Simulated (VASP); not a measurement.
HgTe: single point with r2SCAN

The system is HgTe, a slab with vacuum.

```
Hg Te
1.0
     4.54599    0.00000    0.00000
     2.27299    3.93694    0.00000
     0.00000    0.00000   18.63973
Hg Te
2 2
Direct
  0.00000 0.00000 0.37554
  0.33333 0.33333 0.57467
  0.33333 0.33333 0.42533
  0.66667 0.66667 0.62446
```

* Program: VASP 6.6.1
* Task: single point
* Functional: r2SCAN
* Potentials or basis: VASP PAW PBE potentials, release 64 (Hg, Te)
* Cutoff: 440 eV
* k mesh: 4 × 4 × 1
* Occupations: gaussian, width 0.3 eV
* Spin: no spin polarisation
* Dipole correction: yes
* Further INCAR settings: ALGO = Normal; EDIFF = 1e-06; NBANDS = 26

```json
{
  "Largest force": "1.160 eV/Å",
  "Band gap on the k mesh": "0.21 eV"
}
```

Forces in eV/Å, atoms in the order of the input:
```
Hg   0.000  0.000  0.388
Hg   0.000  0.000  0.684
Te   0.000  0.000 -1.160
Te   0.000  0.000  0.087
```

Levels at points of the mesh, in eV from the valence-band top:
```csv
k point,band 15,band 16,band 17,band 18,band 19,band 20,band 21,band 22
"(0.00, 0.00, 0.00)",-1.22,-1.22,0.00,0.00,0.21,1.06,2.38,4.18
"(0.50, 0.00, 0.00)",-2.61,-2.48,-1.30,-1.25,0.43,2.31,2.51,4.09
```

Run time: 3.2 min on 1 thread of Intel Xeon 8481C, on a shared host, peak memory 0.37 GiB.

Caveat: so wide a smearing shifts energies and pressures; the PAW data sets were made with another functional, which shifts forces and pressure a little; spin-orbit coupling is left out, which moves the levels of the heavy elements.
